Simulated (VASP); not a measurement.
Write the native input for VASP 6.6.1 that does the following.

| Quantity | Value |
| --- | --- |
| Task | single point |
| Functional | PBE |
| Potentials or basis | VASP PAW PBE potentials, release 64 (Pa, Sb) |
| Cutoff | 520 eV |
| k mesh | 6 × 6 × 6 |
| Occupations | gaussian, width 0.05 eV |
| Spin | collinear spin |
| Starting moments | [2.0, 0.0] μB |
| Dipole correction | no |
| Further INCAR settings | ALGO = Normal; EDIFF = 1e-07; NBANDS = 20 |

The structure of PaSb lies in POSCAR:

```
PaSb
1.0
    4.0070648480      0.0000000000      0.0000000000
    0.0000000000      4.0070648480      0.0000000000
    0.0000000000      0.0000000000      4.0070648480
Pa Sb
1 1
Direct
    0.0000000000      0.0000000000      0.0000000000
    0.5000000000      0.5000000000      0.5000000000
```

These files were run (other wordings do the same):

INCAR

```
SYSTEM = PaSb
PREC = Accurate
ENCUT = 520
EDIFF = 1E-7
ISMEAR = 0
SIGMA = 0.05
LREAL = .False.
LASPH = .True.
NELM = 150
ALGO = Normal
ISIF = 2
LWAVE = .False.
LCHARG = .False.
ISPIN = 2
MAGMOM = 2 0
LORBIT = 11
LMAXMIX = 6
GGA = PE
NBANDS = 20
```

KPOINTS

```
regular mesh
0
Gamma
  6 6 6
  0 0 0
```

Potentials or basis: VASP PAW PBE potentials, release 64 (Pa, Sb).

Command:

```bash
$ cat potpaw_PBE.64/Pa/POTCAR potpaw_PBE.64/Sb/POTCAR > POTCAR
$ mpirun -np 1 vasp_std > vasp.out
```

Results of the run:

| Quantity | Value |
| --- | --- |
| Pressure | -11.1 GPa |
| Net moment | 1.89 μB per cell |
| Site moments | Pa +1.46; Sb -0.08 μB |
| Valence electrons inside the program's atomic spheres | Pa 10.30; Sb 2.44 |

Caveat: the cell stands under tension.

Run time: 55 s on 1 thread of Intel(R) Xeon(R) Platinum 8488C (Sapphire Rapids), with other jobs on the host, peak memory 0.22 GiB.
